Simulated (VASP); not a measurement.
# BP (F-43m) in VASP: a series of runs

Runs on BP. Level: LDA. Tasks: single point.

All numbers are computed with VASP 6.6.1; they aren't measurements. Logs are shortened: lines on timing, memory, paths and dates and some standing lists are left out, and cuts for length are marked.

## 1. The cell of the first run

Symmetry: F-43m, No. 216, cubic system. The conventional cell has a = 4.446 Å, b = 4.446 Å, c = 4.446 Å, α = 90.00°, β = 90.00°, γ = 90.00°. B (site symmetry -43m) has 4 P at 1.93 Å within 2.6 Å. Within 2.6 Å of P (site symmetry -43m) lie 4 B at 1.93 Å.

## 2. Single point, LDA

Input file INCAR:

```
PREC = Accurate
ENCUT = 500
EDIFF = 1E-6
ISMEAR = 0
SIGMA = 0.01
LREAL = F
LASPH = T
NELM = 120
ALGO = Normal
ISIF = 2
LWAVE = F
LCHARG = F
GGA = CA
NBANDS = 11
GGA_COMPAT = F
```

Input file KPOINTS:

```
Automatic mesh
0
Gamma
  10 10 10
```

Input file POSCAR:

```
BP
1.0
    0.0000000000      2.2229228706      2.2229228706
    2.2229228706      0.0000000000      2.2229228706
    2.2229228706      2.2229228706      0.0000000000
B P
1 1
Direct
    0.0000000000      0.0000000000      0.0000000000
    0.2500000000      0.2500000000      0.2500000000
```

Potentials or basis: VASP PAW LDA potentials, release 64 (B, P).

On the command line:

```sh
cat potpaw_LDA.64/B/POTCAR potpaw_LDA.64/P/POTCAR > POTCAR
mpirun -np 1 vasp_std > vasp.out
```

OUTCAR:

```text
PREC = Accurate
   ENCUT = 500
   EDIFF = 1E-6
   ISMEAR = 0
   LREAL = F
   LASPH = T
   NELM = 120
   ISIF = 2
   GGA = CA

 ion  position               nearest neighbor table
   1  0.000  0.000  0.000-   2 1.93   2 1.93   2 1.93   2 1.93
   2  0.250  0.250  0.250-   1 1.93   1 1.93   1 1.93   1 1.93

  LATTYP: Found a face centered cubic cell.
 ALAT       =     4.4458457412

  Lattice vectors:

 A1 = (   0.0000000000,   2.2229228706,   2.2229228706)
 A2 = (   2.2229228706,   0.0000000000,   2.2229228706)
 A3 = (   2.2229228706,   2.2229228706,   0.0000000000)

Analysis of symmetry for initial positions (statically):
=====================================================================
 Subroutine PRICEL returns:
 Original cell was already a primitive cell.

 Routine SETGRP: Setting up the symmetry group for a
 face centered cubic supercell.

 Subroutine GETGRP returns: Found 24 space group operations
 (whereof 24 operations were pure point group operations)
 out of a pool of 48 trial point group operations.

The static configuration has the point symmetry T_d .

Analysis of symmetry for dynamics (positions and initial velocities):
=====================================================================
 Subroutine PRICEL returns:
 Original cell was already a primitive cell.

 Routine SETGRP: Setting up the symmetry group for a
 face centered cubic supercell.

 Subroutine GETGRP returns: Found 24 space group operations
 (whereof 24 operations were pure point group operations)
 out of a pool of 48 trial point group operations.

The dynamic configuration has the point symmetry T_d .

 Subroutine INISYM returns: Found 24 space group operations
 (whereof 24 operations are pure point group operations),
 and found     1 'primitive' translations

----------------------------------------------------------------------------------------

                                     Primitive cell

  volume of cell :      21.9686

  direct lattice vectors                    reciprocal lattice vectors
     0.000000000  2.222922871  2.222922871    -0.224929082  0.224929082  0.224929082
     2.222922871  0.000000000  2.222922871     0.224929082 -0.224929082  0.224929082
     2.222922871  2.222922871  0.000000000     0.224929082  0.224929082 -0.224929082

  length of vectors
     3.143687672  3.143687672  3.143687672     0.389588598  0.389588598  0.389588598

  position of ions in fractional coordinates (direct lattice)
     0.000000000  0.000000000  0.000000000
     0.250000000  0.250000000  0.250000000

  ion indices of the primitive-cell ions
   primitive index   ion index
                 1           1
                 2           2

----------------------------------------------------------------------------------------

 KPOINTS: Automatic mesh

Automatic generation of k-mesh.
 Grid dimensions read from file:
 generate k-points for:   10   10   10

 Generating k-lattice:

  Cartesian coordinates                     Fractional coordinates (reciprocal lattice)
    -0.022492908  0.022492908  0.022492908     0.100000000  0.000000000  0.000000000
     0.022492908 -0.022492908  0.022492908     0.000000000  0.100000000  0.000000000
     0.022492908  0.022492908 -0.022492908     0.000000000  0.000000000  0.100000000

  Length of vectors
     0.038958860  0.038958860  0.038958860

  Shift w.r.t. Gamma in fractional coordinates (k-lattice)
     0.000000000  0.000000000  0.000000000

 Subroutine IBZKPT returns following result:
 ===========================================

 Found     47 irreducible k-points:

 Following reciprocal coordinates:
            Coordinates               Weight
  0.000000  0.000000  0.000000      1.000000
  0.100000  0.000000  0.000000      8.000000
  0.200000  0.000000  0.000000      8.000000
  0.300000  0.000000  0.000000      8.000000
  0.400000  0.000000  0.000000      8.000000
  0.500000  0.000000  0.000000      4.000000
[... 16 lines left out ...]
  0.300000  0.300000  0.000000      6.000000
  0.400000  0.300000  0.000000     24.000000
 [... further k-points ...]
   k-points           NKPTS =     47   k-points in BZ     NKDIM =     47   number of bands    NBANDS=     11
   number of dos      NEDOS =    301   number of ions     NIONS =      2
   total plane-waves  NPLWV =  13824
   dimension x,y,z NGX =    24 NGY =   24 NGZ =   24
   dimension x,y,z NGXF=    48 NGYF=   48 NGZF=   48
   ions per type =               1   1
   NGX,Y,Z   is equivalent  to a cutoff of  12.69, 12.69, 12.69 a.u.
   NGXF,Y,Z  is equivalent  to a cutoff of  25.38, 25.38, 25.38 a.u.
 SYSTEM =  unknown system
   PREC   = accura    normal or accurate (medium, high low for compatibility)
   ISTART =      0    job   : 0-new  1-cont  2-samecut
   ICHARG =      2    charge: 1-file 2-atom 10-const
   ISPIN  =      1    spin polarized calculation?
   LNONCOLLINEAR =      F non collinear calculations
   LSORBIT =      F    spin-orbit coupling
   LASPH  =      T    aspherical Exc in radial PAW
   ENCUT  =  500.0 eV  36.75 Ry    6.06 a.u.   5.73  5.73  5.73*2*pi/ulx,y,z
   NELM   =    120;   NELMIN=  2; NELMDL= -5     # of ELM steps
   EDIFF  = 0.1E-05   stopping-criterion for ELM
   LREAL  =      F    real-space projection
   EDIFFG = 0.1E-04   stopping-criterion for IOM
   NSW    =      0    number of steps for IOM
   IBRION =     -1    ionic relax: 0-MD 1-quasi-New 2-CG
   NFREE  =      0    steps in history (QN), initial steepest desc. (CG)
   ISIF   =      2    stress and relaxation
   ISYM   =      2    0-nonsym 1-usesym 2-fastsym
   POTIM  = 0.5000    time-step for ionic-motion
   TEBEG  =    0.0;   TEEND  =   0.0 temperature during run
   PSTRESS=    0.0 pullay stress
   NELECT =       8.0000    total number of electrons
   NUPDOWN=      -1.0000    fix difference up-down
   EMIN   =  10.00;   EMAX   =-10.00  energy-range for DOS
   EFERMI =   0.00;   METHOD = LEGACY
   ISMEAR =     0;   SIGMA  =   0.01  broadening in eV -4-tet -1-fermi 0-gaus
   EFERMI_NEDOS =   21; number of points for ismear=-14 and -15
   IALGO  =     38    algorithm
   IMIX   =      4    mixing-type and parameters
     AMIX     =   0.40;   BMIX     =  1.00
     AMIX_MAG =   1.60;   BMIX_MAG =  1.00
  volume/ion in A,a.u.               =      10.98        74.13
  Fermi-wavevector in a.u.,A,eV,Ry     =   1.169061  2.209205 18.595126  1.366703
  Thomas-Fermi vector in A             =   2.305539
   LORBIT       =      0    0 simple, 1 ext, 2 COOP (PROOUT), +10 PAW based schemes
   GGA     = CA    functional components
   LHFCALC =     F    Hartree Fock is set to
   AEXX    =    0.0000 exact exchange contribution
   IVDW    =     0    specifies the selected vdW correction
   LEPSILON=     F    determine dielectric tensor
   LRPA    =     F    only Hartree local field effects (RPA)
 non-spin polarized calculation
 Gauss-broadening in eV      SIGMA  =   0.01
  energy-cutoff  :      500.00
  volume of cell :       21.97
 maximum number of plane-waves:       568
   NGX = 11   NGY = 11   NGZ = 11

 number of electron       8.0000000 magnetization

 Free energy of the ion-electron system (eV)
  ---------------------------------------------------
  ext. energy  EPLUGINS =         0.00000000
  ---------------------------------------------------
  free energy    TOTEN  =       -14.38792795 eV

  energy without entropy =      -14.38792795  energy(sigma->0) =      -14.38792795

 E-fermi :   8.3136     XC(G=0): -11.3438

 val. band max:        8.1555969095   @ k =   0.0000   0.0000   0.0000
 cond. band min:       9.2708560753   @ k =   0.4000   0.4000   0.0000
 fundamental gap:      1.1152591659
 Fermi energy:         8.3136402675

 k-point     1 :       0.0000    0.0000    0.0000
  band No.  band energies     occupation
      1      -7.7869      2.00000
      2       8.1556      2.00000
      3       8.1556      2.00000
      4       8.1556      2.00000
      5      11.6367      0.00000
      6      11.6367      0.00000
      7      11.6367      0.00000
      8      16.4802      0.00000
      9      19.8599      0.00000
     10      20.5223      0.00000
     11      20.5223      0.00000

 k-point     2 :       0.1000    0.0000    0.0000
  band No.  band energies     occupation
      1      -7.5977      2.00000
      2       6.8198      2.00000
      3       7.8467      2.00000
      4       7.8467      2.00000
      5      12.0646      0.00000
      6      12.0646      0.00000
      7      12.1229      0.00000
      8      16.9183      0.00000
      9      19.7644      0.00000
     10      19.7644      0.00000
     11      20.4573      0.00000

 k-point     3 :       0.2000    0.0000    0.0000
  band No.  band energies     occupation
      1      -7.0366      2.00000
      2       4.3979      2.00000
      3       7.2654      2.00000
      4       7.2654      2.00000
      5      12.4311      0.00000
      6      12.8020      0.00000
      7      12.8020      0.00000
      8      17.8302      0.00000
      9      19.1175      0.00000
     10      19.1175      0.00000
     11      21.3727      0.00000

 k-point     4 :       0.3000    0.0000    0.0000
  band No.  band energies     occupation
      1      -6.1305      2.00000
      2       1.9390      2.00000
      3       6.7604      2.00000
      4       6.7604      2.00000
      5      12.4188      0.00000
      6      13.0949      0.00000
      7      13.0949      0.00000
      8      18.3915      0.00000
      9      19.7497      0.00000
     10      19.7497      0.00000
     11      21.7786      0.00000
[... 239 lines left out ...]
 k-point    22 :      -0.2000    0.2000    0.0000
  band No.  band energies     occupation
      1      -5.8241      2.00000
      2       2.8032      2.00000
      3       3.7515      2.00000
      4       6.8703      2.00000
      5      12.7373      0.00000
      6      13.6096      0.00000
      7      14.7681      0.00000
      8      16.8484      0.00000
      9      17.6939      0.00000
     10      22.0856      0.00000
     11      24.6373      0.00000

 k-point    23 :       0.3000    0.3000    0.0000
  band No.  band energies     occupation
      1      -5.5634      2.00000
      2       3.3321      2.00000
      3       4.7644      2.00000
      4       4.7644      2.00000
      5       9.5934      0.00000
      6      11.9563      0.00000
      7      17.3457      0.00000
      8      17.3457      0.00000
      9      21.9344      0.00000
     10      22.8734      0.00000
     11      25.2478      0.00000

 k-point    24 :       0.4000    0.3000    0.0000
  band No.  band energies     occupation
      1      -4.6897      2.00000
      2       1.9368      2.00000
      3       3.8829      2.00000
      4       4.4573      2.00000
      5       9.8763      0.00000
      6      11.6842      0.00000
      7      17.9668      0.00000
      8      18.0253      0.00000
      9      22.7186      0.00000
     10      23.7981      0.00000
     11      25.9206      0.00000

 [... further k-points ...]

------------------------ aborting loop because EDIFF is reached ----------------------------------------

  FORCE on cell =-STRESS in cart. coord.  units (eV):
  Direction    XX          YY          ZZ          XY          YZ          ZX
  --------------------------------------------------------------------------------------
  -------------------------------------------------------------------------------------
  Total        0.7458827      0.7458827      0.7458827      0.0000000      0.0000000      0.0000000
  in kB       54.3973776     54.3973776     54.3973776      0.0000000      0.0000000      0.0000000
  external PRESSURE =      54.3973776 kB  Pullay stress =       0.0000000 kB

 VOLUME and BASIS-vectors are now :
 -----------------------------------------------------------------------------
  energy-cutoff  :      500.00
  volume of cell :       21.97
      direct lattice vectors                 reciprocal lattice vectors
     0.000000000  2.222922871  2.222922871    -0.224929082  0.224929082  0.224929082
     2.222922871  0.000000000  2.222922871     0.224929082 -0.224929082  0.224929082
     2.222922871  2.222922871  0.000000000     0.224929082  0.224929082 -0.224929082

 POSITION                                       TOTAL-FORCE (eV/Angst)
 -----------------------------------------------------------------------------------
      0.00000      0.00000      0.00000         0.000000     -0.000000     -0.000000
      1.11146      1.11146      1.11146        -0.000000      0.000000      0.000000
 -----------------------------------------------------------------------------------
    total drift:                                0.000000      0.000000      0.000000

  FREE ENERGIE OF THE ION-ELECTRON SYSTEM (eV)
  ---------------------------------------------------
  free  energy   TOTEN  =       -14.3879279462 eV

  energy  without entropy=      -14.3879279462  energy(sigma->0) =      -14.38792795
```

Run time: 4.6 s. Hardware: 1 thread of Intel Xeon 8481C, shared host; peak memory 0.13 GiB.

Results:

* Free energy: -14.3879 eV
* Pressure: 5.4 GPa
* Band gap on the k mesh: 1.12 eV (least direct gap 3.48 eV)

Levels at points of the mesh, in eV from the valence-band top:
| k point | band 2 | band 3 | band 4 | band 5 | band 6 | band 7 |
| --- | --- | --- | --- | --- | --- | --- |
| (0.00, 0.00, 0.00) | 0.00 | 0.00 | 0.00 | 3.48 | 3.48 | 3.48 |
| (0.50, 0.00, 0.00) | -9.46 | -1.82 | -1.82 | 4.16 | 4.72 | 4.72 |
| (0.50, 0.50, 0.00) | -8.80 | -4.33 | -4.33 | 1.19 | 1.51 | 12.58 |

Caveat: the cell stands under pressure. A k mesh can miss the band edges.

## 3. Single point, LDA (strained cell)

Input file INCAR:

```
ALGO = Normal
EDIFF = 1E-6
ENCUT = 500
GGA = CA
GGA_COMPAT = F
ISIF = 2
ISMEAR = 0
LASPH = T
LCHARG = F
LREAL = F
LWAVE = F
NBANDS = 11
NELM = 120
PREC = Accurate
SIGMA = 0.02
```

Input file KPOINTS:

```
k-points
0
Gamma
  10 10 10
```

POSCAR is that of step 2.

Potentials or basis: VASP PAW LDA potentials, release 64 (B, P).

On the command line:

```sh
cat potpaw_LDA.64/B/POTCAR potpaw_LDA.64/P/POTCAR > POTCAR
mpirun -np 1 vasp_std > vasp.out
```

Run time: 5.6 s. Hardware: 1 thread of Intel Xeon 8481C, shared host; peak memory 0.12 GiB.

The run converged. Its results:

| Item | Value |
| --- | --- |
| Free energy | -14.3879 eV |
| Pressure | 5.4 GPa |
| Band gap on the k mesh | 1.12 eV (least direct gap 3.48 eV) |

Levels at points of the mesh, in eV from the valence-band top:
```csv
k point,band 2,band 3,band 4,band 5,band 6,band 7
"(0.00, 0.00, 0.00)",0.00,0.00,0.00,3.48,3.48,3.48
"(0.50, 0.00, 0.00)",-9.46,-1.82,-1.82,4.16,4.72,4.72
"(0.50, 0.50, 0.00)",-8.80,-4.33,-4.33,1.19,1.51,12.58
```

Caveat: the cell differs from its parent crystal (strained cell); the cell stands under pressure. A k mesh can miss the band edges.
